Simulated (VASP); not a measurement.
# FeO (Pm-3m) in VASP: further runs

The runs below take FeO through single point, with PBE, HF.

Program: VASP 6.6.1. These are calculated values, not measurements. Logs are shortened: lines on timing, memory, paths and dates and some standing lists are left out, and cuts for length are marked.

### Step 1. The cell of the first run

It takes space group Pm-3m (No. 221, cubic). The conventional cell has a = 2.612 Å, b = 2.612 Å, c = 2.612 Å, α = 90.00°, β = 90.00°, γ = 90.00°. Within 3.0 Å of Fe (site symmetry m-3m) lie 8 O at 2.26 Å and 6 Fe at 2.61 Å. O (site symmetry m-3m) has 8 Fe at 2.26 Å and 6 O at 2.61 Å within 3.0 Å.

### Step 2. Single point, PBE, collinear spin, ferromagnetic start

Input file INCAR:

```
SYSTEM = FeO
PREC = Accurate
ENCUT = 1340
EDIFF = 1E-6
ISMEAR = -1
SIGMA = 0.05
LREAL = .FALSE.
LASPH = .TRUE.
NELM = 200
ALGO = Normal
ISIF = 2
LWAVE = .FALSE.
LCHARG = .FALSE.
ISPIN = 2
MAGMOM = 3 0
LORBIT = 11
LMAXMIX = 4
GGA = PE
NBANDS = 22
GGA_COMPAT = .FALSE.
```

Input file KPOINTS:

```
regular mesh
0
G
  10 10 10
  0 0 0
```

Input file POSCAR:

```
FeO
1.0
    2.6124696300      0.0000000000      0.0000000000
    0.0000000000      2.6124696300      0.0000000000
    0.0000000000      0.0000000000      2.6124696300
Fe O
1 1
Direct
    0.0000000000      0.0000000000      0.0000000000
    0.5000000000      0.5000000000      0.5000000000
```

Potentials or basis: VASP PAW PBE potentials, release 64 (Fe_sv, O_h).

Run with:

```console
cat potpaw_PBE.64/Fe_sv/POTCAR potpaw_PBE.64/O_h/POTCAR > POTCAR
mpirun -np 1 vasp_std > vasp.out
```

OUTCAR:

```text
SYSTEM = FeO
   PREC = Accurate
   ENCUT = 1340
   EDIFF = 1E-6
   ISMEAR = -1
   LREAL = .FALSE.
   LASPH = .TRUE.
   NELM = 200
   ISIF = 2
   ISPIN = 2
   LORBIT = 11
   GGA = PE

 ion  position               nearest neighbor table
   1  0.000  0.000  0.000-
   2  0.500  0.500  0.500-

  LATTYP: Found a simple cubic cell.
 ALAT       =     2.6124696300

  Lattice vectors:

 A1 = (   2.6124696300,   0.0000000000,   0.0000000000)
 A2 = (   0.0000000000,   2.6124696300,   0.0000000000)
 A3 = (   0.0000000000,   0.0000000000,   2.6124696300)

Analysis of symmetry for initial positions (statically):
=====================================================================
 Subroutine PRICEL returns:
 Original cell was already a primitive cell.

 Routine SETGRP: Setting up the symmetry group for a
 simple cubic supercell.

 Subroutine GETGRP returns: Found 48 space group operations
 (whereof 48 operations were pure point group operations)
 out of a pool of 48 trial point group operations.

The static configuration has the point symmetry O_h .

Analysis of symmetry for dynamics (positions and initial velocities):
=====================================================================
 Subroutine PRICEL returns:
 Original cell was already a primitive cell.

 Routine SETGRP: Setting up the symmetry group for a
 simple cubic supercell.

 Subroutine GETGRP returns: Found 48 space group operations
 (whereof 48 operations were pure point group operations)
 out of a pool of 48 trial point group operations.

The dynamic configuration has the point symmetry O_h .

Analysis of structural, dynamic, and magnetic symmetry:
=====================================================================
 Subroutine PRICEL returns:
 Original cell was already a primitive cell.

 Routine SETGRP: Setting up the symmetry group for a
 simple cubic supercell.

 Subroutine GETGRP returns: Found 48 space group operations
 (whereof 48 operations were pure point group operations)
 out of a pool of 48 trial point group operations.

The overall configuration has the point symmetry O_h .

 Subroutine INISYM returns: Found 48 space group operations
 (whereof 48 operations are pure point group operations),
 and found     1 'primitive' translations

----------------------------------------------------------------------------------------

                                     Primitive cell

  volume of cell :      17.8301

  direct lattice vectors                    reciprocal lattice vectors
     2.612469630  0.000000000  0.000000000     0.382779569  0.000000000  0.000000000
     0.000000000  2.612469630  0.000000000     0.000000000  0.382779569  0.000000000
     0.000000000  0.000000000  2.612469630     0.000000000  0.000000000  0.382779569

  length of vectors
     2.612469630  2.612469630  2.612469630     0.382779569  0.382779569  0.382779569

  position of ions in fractional coordinates (direct lattice)
     0.000000000  0.000000000  0.000000000
     0.500000000  0.500000000  0.500000000

  ion indices of the primitive-cell ions
   primitive index   ion index
                 1           1
                 2           2

----------------------------------------------------------------------------------------

 KPOINTS: regular mesh

Automatic generation of k-mesh.
 Grid dimensions read from file:
 generate k-points for:   10   10   10

 Generating k-lattice:

  Cartesian coordinates                     Fractional coordinates (reciprocal lattice)
     0.038277957  0.000000000  0.000000000     0.100000000  0.000000000  0.000000000
     0.000000000  0.038277957  0.000000000     0.000000000  0.100000000  0.000000000
     0.000000000  0.000000000  0.038277957     0.000000000  0.000000000  0.100000000

  Length of vectors
     0.038277957  0.038277957  0.038277957

  Shift w.r.t. Gamma in fractional coordinates (k-lattice)
     0.000000000  0.000000000  0.000000000

 Subroutine IBZKPT returns following result:
 ===========================================

 Found     56 irreducible k-points:

 Following reciprocal coordinates:
            Coordinates               Weight
  0.000000  0.000000  0.000000      1.000000
  0.100000  0.000000  0.000000      6.000000
  0.200000  0.000000  0.000000      6.000000
  0.300000  0.000000  0.000000      6.000000
  0.400000  0.000000  0.000000      6.000000
  0.500000  0.000000  0.000000      3.000000
[... 16 lines left out ...]
  0.200000  0.100000  0.100000     24.000000
  0.300000  0.100000  0.100000     24.000000
 [... further k-points ...]
   k-points           NKPTS =     56   k-points in BZ     NKDIM =     56   number of bands    NBANDS=     22
   number of dos      NEDOS =    301   number of ions     NIONS =      2
   total plane-waves  NPLWV =  32768
   dimension x,y,z NGX =    32 NGY =   32 NGZ =   32
   dimension x,y,z NGXF=    64 NGYF=   64 NGZF=   64
   ions per type =               1   1
   NGX,Y,Z   is equivalent  to a cutoff of  20.36, 20.36, 20.36 a.u.
   NGXF,Y,Z  is equivalent  to a cutoff of  40.73, 40.73, 40.73 a.u.
 SYSTEM =  FeO
   PREC   = accura    normal or accurate (medium, high low for compatibility)
   ISTART =      0    job   : 0-new  1-cont  2-samecut
   ICHARG =      2    charge: 1-file 2-atom 10-const
   ISPIN  =      2    spin polarized calculation?
   LNONCOLLINEAR =      F non collinear calculations
   LSORBIT =      F    spin-orbit coupling
   LASPH  =      T    aspherical Exc in radial PAW
   ENCUT  = 1340.0 eV  98.49 Ry    9.92 a.u.   7.80  7.80  7.80*2*pi/ulx,y,z
   NELM   =    200;   NELMIN=  2; NELMDL= -5     # of ELM steps
   EDIFF  = 0.1E-05   stopping-criterion for ELM
   LREAL  =      F    real-space projection
   EDIFFG = 0.1E-04   stopping-criterion for IOM
   NSW    =      0    number of steps for IOM
   IBRION =     -1    ionic relax: 0-MD 1-quasi-New 2-CG
   NFREE  =      0    steps in history (QN), initial steepest desc. (CG)
   ISIF   =      2    stress and relaxation
   ISYM   =      2    0-nonsym 1-usesym 2-fastsym
   POTIM  = 0.5000    time-step for ionic-motion
   TEBEG  =    0.0;   TEEND  =   0.0 temperature during run
   PSTRESS=    0.0 pullay stress
   NELECT =      22.0000    total number of electrons
   NUPDOWN=      -1.0000    fix difference up-down
   EMIN   =  10.00;   EMAX   =-10.00  energy-range for DOS
   EFERMI =   0.00;   METHOD = LEGACY
   ISMEAR =    -1;   SIGMA  =   0.05  broadening in eV -4-tet -1-fermi 0-gaus
   EFERMI_NEDOS =   21; number of points for ismear=-14 and -15
   IALGO  =     38    algorithm
   IMIX   =      4    mixing-type and parameters
     AMIX     =   0.40;   BMIX     =  1.00
     AMIX_MAG =   1.60;   BMIX_MAG =  1.00
  volume/ion in A,a.u.               =       8.92        60.16
  Fermi-wavevector in a.u.,A,eV,Ry     =   1.755892  3.318155 41.948895  3.083157
  Thomas-Fermi vector in A             =   2.825549
   LORBIT       =     11    0 simple, 1 ext, 2 COOP (PROOUT), +10 PAW based schemes
   GGA     = PE    functional components
   LHFCALC =     F    Hartree Fock is set to
   AEXX    =    0.0000 exact exchange contribution
   IVDW    =     0    specifies the selected vdW correction
   LEPSILON=     F    determine dielectric tensor
   LRPA    =     F    only Hartree local field effects (RPA)
 spin polarized calculation
  energy-cutoff  :     1340.00
  volume of cell :       17.83
 maximum number of plane-waves:      2008
 NGX is ok and might be reduce to    32

 number of electron      22.0000000 magnetization       3.9983323

 Free energy of the ion-electron system (eV)
  ---------------------------------------------------
  ext. energy  EPLUGINS =         0.00000000
  ---------------------------------------------------
  free energy    TOTEN  =       -14.47034986 eV

  energy without entropy =      -14.46845629  energy(sigma->0) =      -14.46940307

 E-fermi :  11.1214     XC(G=0): -13.3458

 val. band max:       11.1034993346   @ k =   0.2000   0.2000   0.0000
 cond. band min:      11.2105961559   @ k =   0.5000   0.3000   0.3000
 fundamental gap:      0.1070968214
 Fermi energy:        11.1214048329

 spin component 1

 k-point     1 :       0.0000    0.0000    0.0000
  band No.  band energies     occupation
      1     -78.4310      1.00000
      2     -44.4040      1.00000
      3     -44.4040      1.00000
      4     -44.4040      1.00000
      5      -9.4403      1.00000
      6       6.5015      1.00000
[... 14 lines left out ...]
     21      41.7293      0.00000
     22      41.7293      0.00000

 k-point     2 :       0.1000    0.0000    0.0000
  band No.  band energies     occupation
      1     -78.4295      1.00000
      2     -44.4187      1.00000
      3     -44.4028      1.00000
      4     -44.4028      1.00000
      5      -9.3344      1.00000
      6       6.1738      1.00000
[... 14 lines left out ...]
     21      40.5431      0.00000
     22      40.5431      0.00000

 k-point     3 :       0.2000    0.0000    0.0000
  band No.  band energies     occupation
      1     -78.4256      1.00000
      2     -44.4568      1.00000
      3     -44.3995      1.00000
      4     -44.3995      1.00000
      5      -9.0416      1.00000
      6       4.9725      1.00000
[... 14 lines left out ...]
     21      39.6201      0.00000
     22      39.6201      0.00000
[... 476 lines left out ...]
 k-point    23 :       0.2000    0.1000    0.1000
  band No.  band energies     occupation
      1     -78.4226      1.00000
      2     -44.4540      1.00000
      3     -44.4132      1.00000
      4     -44.4122      1.00000
      5      -8.8596      1.00000
      6       5.1094      1.00000
[... 14 lines left out ...]
     21      37.7456      0.00000
     22      41.3040      0.00000

 k-point    24 :       0.3000    0.1000    0.1000
  band No.  band energies     occupation
      1     -78.4178      1.00000
      2     -44.5007      1.00000
      3     -44.4090      1.00000
      4     -44.4081      1.00000
      5      -8.4892      1.00000
      6       3.8125      1.00000
[... 14 lines left out ...]
     21      37.6839      0.00000
     22      40.5327      0.00000

 [... further k-points ...]

 spin component 2

 k-point     1 :       0.0000    0.0000    0.0000
  band No.  band energies     occupation
      1     -74.3204      1.00000
      2     -40.3794      1.00000
      3     -40.3794      1.00000
      4     -40.3794      1.00000
      5      -8.8237      1.00000
      6       8.8596      1.00000
[... 14 lines left out ...]
     21      42.1914      0.00000
     22      42.1914      0.00000

 k-point     2 :       0.1000    0.0000    0.0000
  band No.  band energies     occupation
      1     -74.3187      1.00000
      2     -40.3969      1.00000
      3     -40.3779      1.00000
      4     -40.3779      1.00000
      5      -8.7152      1.00000
      6       7.6128      1.00000
[... 14 lines left out ...]
     21      41.1713      0.00000
     22      41.1713      0.00000

 k-point     3 :       0.2000    0.0000    0.0000
  band No.  band energies     occupation
      1     -74.3142      1.00000
      2     -40.4426      1.00000
      3     -40.3741      1.00000
      4     -40.3740      1.00000
      5      -8.4150      1.00000
      6       5.9478      1.00000
[... 14 lines left out ...]
     21      40.4234      0.00000
     22      40.4234      0.00000
[... 476 lines left out ...]
 k-point    23 :       0.2000    0.1000    0.1000
  band No.  band energies     occupation
      1     -74.3108      1.00000
      2     -40.4392      1.00000
      3     -40.3905      1.00000
      4     -40.3891      1.00000
      5      -8.2272      1.00000
      6       6.0979      1.00000
[... 14 lines left out ...]
     21      38.6136      0.00000
     22      41.9240      0.00000

 k-point    24 :       0.3000    0.1000    0.1000
  band No.  band energies     occupation
      1     -74.3053      1.00000
      2     -40.4949      1.00000
      3     -40.3855      1.00000
      4     -40.3842      1.00000
      5      -7.8454      1.00000
      6       4.6430      1.00000
[... 14 lines left out ...]
     21      38.5453      0.00000
     22      41.3981      0.00000

 [... further k-points ...]

------------------------ aborting loop because EDIFF is reached ----------------------------------------

  FORCE on cell =-STRESS in cart. coord.  units (eV):
  Direction    XX          YY          ZZ          XY          YZ          ZX
  --------------------------------------------------------------------------------------
  -------------------------------------------------------------------------------------
  Total        0.9551024      0.9551024      0.9551024     -0.0000000      0.0000000     -0.0000000
  in kB       85.8236116     85.8236116     85.8236116     -0.0000000      0.0000000     -0.0000000
  external PRESSURE =      85.8236116 kB  Pullay stress =       0.0000000 kB

 VOLUME and BASIS-vectors are now :
 -----------------------------------------------------------------------------
  energy-cutoff  :     1340.00
  volume of cell :       17.83
      direct lattice vectors                 reciprocal lattice vectors
     2.612469630  0.000000000  0.000000000     0.382779569  0.000000000  0.000000000
     0.000000000  2.612469630  0.000000000     0.000000000  0.382779569  0.000000000
     0.000000000  0.000000000  2.612469630     0.000000000  0.000000000  0.382779569

 POSITION                                       TOTAL-FORCE (eV/Angst)
 -----------------------------------------------------------------------------------
      0.00000      0.00000      0.00000         0.000000      0.000000      0.000000
      1.30623      1.30623      1.30623         0.000000      0.000000      0.000000
 -----------------------------------------------------------------------------------
    total drift:                                0.000000      0.000000     -0.000000

  FREE ENERGIE OF THE ION-ELECTRON SYSTEM (eV)
  ---------------------------------------------------
  free  energy   TOTEN  =       -14.4703498571 eV

  energy  without entropy=      -14.4684562865  energy(sigma->0) =      -14.46940307

 total charge

# of ion       s       p       d       tot
------------------------------------------
    1        2.109   6.003   5.532  13.644
    2        1.052   2.292   0.000   3.344
--------------------------------------------------
tot          3.161   8.295   5.532  16.989

 magnetization (x)

# of ion       s       p       d       tot
------------------------------------------
    1        0.008   0.010   3.393   3.411
    2        0.028   0.257   0.000   0.285
--------------------------------------------------
tot          0.036   0.268   3.393   3.696
```

It took 63 s on 1 thread of Intel Xeon Platinum 8488C (Sapphire Rapids), shared host; peak memory 0.29 GiB.

What came out:

```yaml
Free_energy: -14.4703 eV
Pressure: 8.6 GPa
Band_gap_on_the_k_mesh: zero (filled and empty bands overlap)
Net_moment: 4.00 μB per cell
Site_moments: Fe +3.41; O +0.28 μB
Valence_electrons_inside_the_program's_atomic_spheres: Fe 13.64; O 3.34
```

Levels at points of the mesh, in eV from the Fermi level:
Spin up:
```csv
k point,band 11,band 12,band 13,band 14,band 15,band 16
"(0.00, 0.00, 0.00)",-2.52,-2.52,-2.52,0.70,15.29,15.29
"(0.50, 0.00, 0.00)",-1.53,-0.25,-0.25,6.00,8.25,15.70
"(0.50, 0.50, 0.00)",-3.19,-2.02,-1.48,5.97,11.08,11.08
"(0.50, 0.50, 0.50)",-0.18,-0.18,-0.18,6.59,6.59,6.59
```
Spin down:
| k point | band 5 | band 6 | band 7 | band 8 | band 9 | band 10 | band 11 | band 12 | band 13 | band 14 |
| --- | --- | --- | --- | --- | --- | --- | --- | --- | --- | --- |
| (0.00, 0.00, 0.00) | -19.95 | -2.26 | -2.26 | -2.26 | -2.14 | -2.14 | 1.63 | 1.63 | 1.63 | 1.73 |
| (0.50, 0.00, 0.00) | -18.60 | -8.24 | -2.97 | -2.97 | -1.60 | 1.37 | 1.76 | 2.63 | 2.63 | 6.76 |
| (0.50, 0.50, 0.00) | -17.92 | -5.90 | -5.90 | -1.68 | -1.32 | 0.41 | 0.74 | 0.74 | 1.76 | 7.74 |
| (0.50, 0.50, 0.50) | -16.91 | -6.36 | -6.36 | -6.36 | 1.81 | 1.81 | 3.03 | 3.03 | 3.03 | 7.33 |

Caveat: the cell stands under pressure; a cell with one magnetic atom can't hold antiferromagnetic order, which such compounds often take; semilocal functionals often make such compounds metallic where correlation or magnetic order opens a gap, which also shifts bond lengths.

### Step 3. Single point, PBE, collinear spin, ferromagnetic start

Input file INCAR:

```
PREC = Accurate ; ENCUT = 1340
EDIFF = 1E-6 ; ISMEAR = -1
SIGMA = 0.05 ; LREAL = F
LASPH = T ; NELM = 200
ALGO = Normal ; ISIF = 2
LWAVE = F ; LCHARG = F
ISPIN = 2 ; MAGMOM = 3 0
LORBIT = 11 ; LMAXMIX = 4
GGA = PE ; NBANDS = 22
GGA_COMPAT = F
```

Input file KPOINTS:

```
Automatic mesh
0
Gamma
  10 10 10
```

POSCAR is that of step 2.

Potentials or basis: VASP PAW PBE potentials, release 64 (Fe_sv, O_h).

Run with:

```console
cat potpaw_PBE.64/Fe_sv/POTCAR potpaw_PBE.64/O_h/POTCAR > POTCAR
mpirun -np 1 vasp_std > vasp.out
```

Run time: 42 s. Hardware: 1 thread of Intel Xeon 6975P-C (Granite Rapids), shared host; peak memory 0.29 GiB.

It converged, with:

```yaml
Free_energy: -14.4703 eV
Pressure: 8.6 GPa
Band_gap_on_the_k_mesh: zero (filled and empty bands overlap)
Net_moment: 4.00 μB per cell
Site_moments: Fe +3.41; O +0.28 μB
Valence_electrons_inside_the_program's_atomic_spheres: Fe 13.64; O 3.34
```

Levels at points of the mesh, in eV from the Fermi level:
Spin up:
```csv
k point,band 10,band 11,band 12,band 13,band 14,band 15,band 16,band 17
"(0.00, 0.00, 0.00)",-2.95,-2.52,-2.52,-2.52,0.70,15.29,15.29,20.02
"(0.50, 0.00, 0.00)",-2.44,-1.53,-0.25,-0.25,6.00,8.25,15.70,17.51
"(0.50, 0.50, 0.00)",-3.19,-3.19,-2.02,-1.48,5.97,11.08,11.08,16.52
"(0.50, 0.50, 0.50)",-1.44,-0.18,-0.18,-0.18,6.59,6.59,6.59,15.43
```
Spin down:
| k point | band 7 | band 8 | band 9 | band 10 | band 11 | band 12 |
| --- | --- | --- | --- | --- | --- | --- |
| (0.00, 0.00, 0.00) | -2.26 | -2.26 | -2.14 | -2.14 | 1.63 | 1.63 |
| (0.50, 0.00, 0.00) | -2.97 | -2.97 | -1.60 | 1.37 | 1.76 | 2.63 |
| (0.50, 0.50, 0.00) | -5.90 | -1.68 | -1.32 | 0.41 | 0.74 | 0.74 |
| (0.50, 0.50, 0.50) | -6.36 | -6.36 | 1.81 | 1.81 | 3.03 | 3.03 |

Caveat: the cell stands under pressure; a cell with one magnetic atom can't hold antiferromagnetic order, which such compounds often take; semilocal functionals often make such compounds metallic where correlation or magnetic order opens a gap, which also shifts bond lengths.

(Part 1 of 2 ends here.)

The gap in the log of VASP goes by the Fermi energy; the results here count the filled bands.